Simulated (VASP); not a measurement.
# CoSi4Ru3 (Im-3m) in VASP: notebook, part 2 of 2

VASP 6.6.1. The steps go on from the part before.

### Step 3. Relaxation of cell and atoms, PBE, collinear spin, ferromagnetic start

This run uses another cell than the first one, of 13.92 Å³/atom.

INCAR

```
SYSTEM = CoSi4Ru3
PREC = Accurate ; ENCUT = 600
EDIFF = 1E-7 ; ISMEAR = 0
SIGMA = 0.1 ; LREAL = .False.
LASPH = .True. ; NELM = 200
ALGO = Normal ; ISIF = 3
LWAVE = .False. ; LCHARG = .False.
ISPIN = 2 ; MAGMOM = 3 0 0 0 0 0 0 0
LORBIT = 11 ; LMAXMIX = 4
GGA = PE ; IBRION = 2
NSW = 90 ; EDIFFG = -0.04
GGA_COMPAT = .False. ; NELMIN = 4
```

KPOINTS

```
Automatic mesh
0
Gamma
  4 4 4
  0 0 0
```

POSCAR

```
CoSi4Ru3
1.0
   -3.0307800600      3.0307800600      3.0307800600
    3.0307800600     -3.0307800600      3.0307800600
    3.0307800600      3.0307800600     -3.0307800600
Co Si Ru
1 4 3
Direct
    0.0000000000      0.0000000000      0.0000000000
    0.5000000000      0.5000000000      0.5000000000
    0.0000000000      0.5000000000      0.0000000000
    0.5000000000      0.0000000000      0.0000000000
    0.0000000000      0.0000000000      0.5000000000
    0.5000000000      0.0000000000      0.5000000000
    0.0000000000      0.5000000000      0.5000000000
    0.5000000000      0.5000000000      0.0000000000
```

Potentials or basis: VASP PAW PBE potentials, release 64 (Co, Si, Ru_pv).

On the command line:

```bash
> cat potpaw_PBE.64/Co/POTCAR potpaw_PBE.64/Si/POTCAR potpaw_PBE.64/Ru_pv/POTCAR > POTCAR
> mpirun -np 1 vasp_std > vasp.out
```

OUTCAR:

```text
SYSTEM = CoSi4Ru3
   PREC = Accurate
   ENCUT = 600
   EDIFF = 1E-7
   ISMEAR = 0
   LREAL = .False.
   LASPH = .True.
   NELM = 200
   ISIF = 3
   ISPIN = 2
   LORBIT = 11
   GGA = PE
   IBRION = 2
   NSW = 90
   EDIFFG = -0.04
   NELMIN = 4

 ion  position               nearest neighbor table
   1  0.000  0.000  0.000-   2 2.62   3 2.62   4 2.62   5 2.62   5 2.62   3 2.62   4 2.62   2 2.62
                             7 3.03   7 3.03   8 3.03   6 3.03   8 3.03   6 3.03
   2  0.500  0.500  0.500-   1 2.62   6 2.62   7 2.62   8 2.62   8 2.62   6 2.62   7 2.62   1 2.62
                             4 3.03   4 3.03   5 3.03   3 3.03   5 3.03   3 3.03
   3  0.000  0.500  0.000-   1 2.62   6 2.62   7 2.62   8 2.62   7 2.62   1 2.62   8 2.62   6 2.62
                             4 3.03   5 3.03   5 3.03   2 3.03   4 3.03   2 3.03
   4  0.500  0.000  0.000-   1 2.62   6 2.62   7 2.62   8 2.62   6 2.62   8 2.62   1 2.62   7 2.62
                             3 3.03   2 3.03   5 3.03   5 3.03   3 3.03   2 3.03
   5  0.000  0.000  0.500-   1 2.62   6 2.62   7 2.62   8 2.62   1 2.62   7 2.62   6 2.62   8 2.62
                             3 3.03   3 3.03   4 3.03   4 3.03   2 3.03   2 3.03
   6  0.500  0.000  0.500-   2 2.62   3 2.62   4 2.62   5 2.62   4 2.62   2 2.62   5 2.62   3 2.62
                             7 3.03   8 3.03   8 3.03   1 3.03   7 3.03   1 3.03
   7  0.000  0.500  0.500-   2 2.62   3 2.62   4 2.62   5 2.62   3 2.62   5 2.62   2 2.62   4 2.62
                             6 3.03   1 3.03   8 3.03   8 3.03   6 3.03   1 3.03
   8  0.500  0.500  0.000-   2 2.62   3 2.62   4 2.62   5 2.62   2 2.62   4 2.62   3 2.62   5 2.62
                             6 3.03   6 3.03   7 3.03   7 3.03   1 3.03   1 3.03

  LATTYP: Found a body centered cubic cell.
 ALAT       =     6.0615601200

  Lattice vectors:

 A1 = (  -3.0307800600,   3.0307800600,   3.0307800600)
 A2 = (   3.0307800600,  -3.0307800600,   3.0307800600)
 A3 = (   3.0307800600,   3.0307800600,  -3.0307800600)

Analysis of symmetry for initial positions (statically):
=====================================================================
 Subroutine PRICEL returns:
 Original cell was already a primitive cell.

 Routine SETGRP: Setting up the symmetry group for a
 body centered cubic supercell.

 Subroutine GETGRP returns: Found 48 space group operations
 (whereof 48 operations were pure point group operations)
 out of a pool of 48 trial point group operations.

The static configuration has the point symmetry O_h .
[... 173 lines left out ...]

------------------------ aborting loop because EDIFF is reached ----------------------------------------

  FORCE on cell =-STRESS in cart. coord.  units (eV):
  Direction    XX          YY          ZZ          XY          YZ          ZX
  --------------------------------------------------------------------------------------
  -------------------------------------------------------------------------------------
  Total      -15.4857781    -15.4857781    -15.4857781     -0.0000000      0.0000000     -0.0000000
  in kB     -222.8026537   -222.8026537   -222.8026537     -0.0000000      0.0000000     -0.0000000
  external PRESSURE =    -222.8026537 kB  Pullay stress =       0.0000000 kB
[... 117 lines left out ...]
--------------------------------------- Ionic step        4  -------------------------------------------

 number of electron      67.0000007 magnetization      -0.0020872

 Free energy of the ion-electron system (eV)
  ---------------------------------------------------
  ext. energy  EPLUGINS =         0.00000000
  ---------------------------------------------------
  free energy    TOTEN  =       -60.61320568 eV

  energy without entropy =      -60.59075472  energy(sigma->0) =      -60.60198020

 E-fermi :  13.0766     XC(G=0): -13.0244

 val. band max:       12.9768683117   @ k =   0.2500   0.0000   0.0000
 cond. band min:      13.1014464484   @ k =  -0.2500   0.2500   0.2500
 fundamental gap:      0.1245781367
 Fermi energy:        13.0766462840

 spin component 1

 k-point     1 :       0.0000    0.0000    0.0000
  band No.  band energies     occupation
      1     -30.3339      1.00000
      2     -30.3339      1.00000
      3     -30.3339      1.00000
      4     -30.1099      1.00000
      5     -30.1099      1.00000
      6     -30.1099      1.00000
[... 349 lines left out ...]
     41      18.1754      0.00000
     42      18.1756      0.00000
 Fermi energy:        13.0766462840

 spin component 2

 k-point     1 :       0.0000    0.0000    0.0000
  band No.  band energies     occupation
      1     -30.3340      1.00000
      2     -30.3340      1.00000
      3     -30.3340      1.00000
      4     -30.1101      1.00000
      5     -30.1101      1.00000
      6     -30.1101      1.00000
[... 384 lines left out ...]
  FREE ENERGIE OF THE ION-ELECTRON SYSTEM (eV)
  ---------------------------------------------------
  free  energy   TOTEN  =       -60.6132056849 eV

  energy  without entropy=      -60.5907547207  energy(sigma->0) =      -60.60198020

 reached required accuracy - stopping structural energy minimisation

 total charge

# of ion       s       p       d       tot
------------------------------------------
    1        0.377   0.493   7.490   8.360
    2        0.734   0.828   0.000   1.562
    3        0.734   0.828   0.000   1.562
    4        0.734   0.828   0.000   1.562
    5        0.734   0.828   0.000   1.562
    6        0.334   6.305   6.249  12.889
    7        0.334   6.305   6.249  12.889
    8        0.334   6.305   6.249  12.889
--------------------------------------------------
tot          4.317  22.718  26.237  53.272

 magnetization (x)

# of ion       s       p       d       tot
------------------------------------------
    1       -0.000   0.000  -0.002  -0.002
    2       -0.000  -0.000   0.000  -0.000
    3       -0.000  -0.000   0.000  -0.000
    4       -0.000  -0.000   0.000  -0.000
    5       -0.000  -0.000   0.000  -0.000
    6       -0.000   0.000  -0.000  -0.000
    7       -0.000   0.000  -0.000  -0.000
    8       -0.000   0.000  -0.000  -0.000
--------------------------------------------------
tot         -0.000  -0.000  -0.003  -0.003
```

OSZICAR:

```text
N       E                     dE             d eps       ncg     rms          rms(c)
DAV:   1     0.698580055509E+03    0.69858E+03   -0.37478E+04  1400   0.182E+03
DAV:   2    -0.162339652574E+02   -0.71481E+03   -0.69345E+03  1374   0.488E+02
[... 59 lines left out ...]
DAV:   4    -0.606132773544E+02    0.44070E-01   -0.11230E-01  1792   0.384E+00    0.193E-01
DAV:   5    -0.606132041811E+02    0.73173E-04   -0.41309E-03  1592   0.314E-01    0.555E-02
DAV:   6    -0.606131901137E+02    0.14067E-04   -0.30192E-04  1488   0.115E-01    0.431E-02
DAV:   7    -0.606132058354E+02   -0.15722E-04   -0.31902E-05  1754   0.522E-02    0.602E-03
DAV:   8    -0.606132057796E+02    0.55850E-07   -0.18551E-06  1864   0.125E-02    0.329E-03
DAV:   9    -0.606132056849E+02    0.94671E-07   -0.10856E-07   968   0.332E-03
   4 F= -.60613206E+02 E0= -.60601980E+02  d E =-.960647E+00  mag=    -0.0029
```

Wall time 15 min (1 thread of Oxide Virtual Turin-like, shared host); peak memory 0.33 GiB.

Results:

```
Free energy                                           : -60.6132 eV
Relaxed volume                                        : 12.34 Å³/atom
Relaxed cell                                          : a = 5.042 Å, b = 5.042 Å, c = 5.042 Å, α = 109.47°, β = 109.47°, γ = 109.47°
Space group after relaxing (to 0.1 Å)                 : Im-3m (No. 229)
Energy gained by relaxing                             : 120.1 meV/atom
Ionic steps                                           : 4
Pressure after relaxing                               : -0.4 GPa
Net moment                                            : 0.00 μB per cell
Valence electrons inside the program's atomic spheres : Co 8.36; Si 1.56; Ru 12.89
```

Step by step:
```csv
step,energy change (eV),largest force (eV/Å),pressure (GPa),volume (Å³)
1,0.0000,0.0000,-22.28,111.36
2,1.5841,0.0000,61.32,82.98
3,-0.9570,0.0000,-1.70,99.23
4,-0.9606,0.0000,-0.39,98.68
```

Final structure:
```
Co Si Ru
1.0
    -2.91110    2.91110    2.91110
     2.91110   -2.91110    2.91110
     2.91110    2.91110   -2.91110
Co Si Ru
1 4 3
Direct
  0.00000 0.00000 0.00000
  0.50000 0.50000 0.50000
  0.00000 0.50000 0.00000
  0.50000 0.00000 0.00000
  0.00000 0.00000 0.50000
  0.50000 0.00000 0.50000
  0.00000 0.50000 0.50000
  0.50000 0.50000 0.00000
```

Levels at points of the mesh, in eV from the Fermi level:
Spin up:
```
           k point  band 30  band 31  band 32  band 33  band 34  band 35  band 36  band 37
(0.00, 0.00, 0.00)    -2.32    -1.23    -1.23    -1.23    -0.23    -0.23     0.39     2.40
(0.50, 0.00, 0.00)    -2.00    -1.78    -1.46    -1.29     0.16     0.47     1.06     1.11
(0.50, 0.50, 0.50)    -0.99    -0.99    -0.24    -0.24     0.71     0.71     0.88     2.19
```
Spin down:
| k point | band 29 | band 30 | band 31 | band 32 | band 33 | band 34 | band 35 | band 36 | band 37 | band 38 |
| --- | --- | --- | --- | --- | --- | --- | --- | --- | --- | --- |
| (0.00, 0.00, 0.00) | -2.32 | -2.32 | -1.23 | -1.23 | -1.23 | -0.23 | -0.23 | 0.39 | 2.40 | 2.40 |
| (0.50, 0.00, 0.00) | -2.12 | -2.00 | -1.78 | -1.46 | -1.29 | 0.16 | 0.47 | 1.06 | 1.11 | 1.70 |
| (0.50, 0.50, 0.50) | -0.99 | -0.99 | -0.99 | -0.24 | -0.24 | 0.71 | 0.71 | 0.88 | 2.19 | 2.19 |

Caveat: the k points lie up to 0.38 Å⁻¹ apart in the final cell; the moments typed at the start vanished in this run.
